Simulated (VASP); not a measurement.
Here is a VASP 6.6.1 calculation.

The input INCAR:

```
SYSTEM = Zr3TiB4
PREC = Accurate ; ENCUT = 600
EDIFF = 1E-7 ; ISMEAR = 0
SIGMA = 0.2 ; LREAL = .FALSE.
LASPH = .TRUE. ; NELM = 80
ALGO = Normal ; ISIF = 3
LWAVE = .FALSE. ; LCHARG = .FALSE.
GGA = PE ; IBRION = 2
NSW = 36 ; EDIFFG = -0.08
```

File KPOINTS:

```
Automatic mesh
0
G
  6 6 2
  0 0 0
```

POSCAR

```
Zr3TiB4
1.0
    3.1300000000      0.0000000000      0.0000000000
   -1.5650000000      2.7106595100      0.0000000000
    0.0000000000      0.0000000000     11.8000000000
Zr Ti B
3 1 4
Direct
    0.0000000000      0.0000000000      0.7050000000
    0.0000000000      0.0000000000      0.2950000000
    0.3333333300      0.6666666700      0.5000000000
    0.0000000000      0.0000000000      0.0000000000
    0.3333333300      0.6666666700      0.8550000000
    0.6666666700      0.3333333300      0.8550000000
    0.3333333300      0.6666666700      0.1450000000
    0.6666666700      0.3333333300      0.1450000000
```

Potentials or basis: VASP PAW PBE potentials, release 64 (Zr_sv, Ti_sv, B).

Run with:

```sh
$ cat potpaw_PBE.64/Zr_sv/POTCAR potpaw_PBE.64/Ti_sv/POTCAR potpaw_PBE.64/B/POTCAR > POTCAR
$ mpirun -np 1 vasp_std > vasp.out
```

Task: Predict the relaxed cell.

Result: a = 3.123 Å, b = 3.123 Å, c = 12.321 Å, α = 90.00°, β = 90.00°, γ = 120.00°.

Task: Estimate the relaxed volume.

Result: 13.01 Å³/atom.

Task: What does it give for the space group after relaxing (to 0.1 Å)?

Result: P-6m2 (No. 187).

Task: What does it give for the band gap on the k mesh?

Result: Zero (bands 30 and 31 overlap by 0.58 eV).

Stress tensor (GPa, compression positive):
```
-0.24  0.00  0.00
 0.00 -0.24  0.00
 0.00  0.00 -0.60
```

Caveat: the k points lie up to 0.39 Å⁻¹ apart in the final cell, too coarse for converged energies and pressures of a metal.

Timing: the PBE cell relaxation behind this (8 atoms in its input) took 6.7 min (wall time) on one MPI rank of Intel Xeon 6975P-C (Granite Rapids). The host was shared with other jobs, which can slow a run.
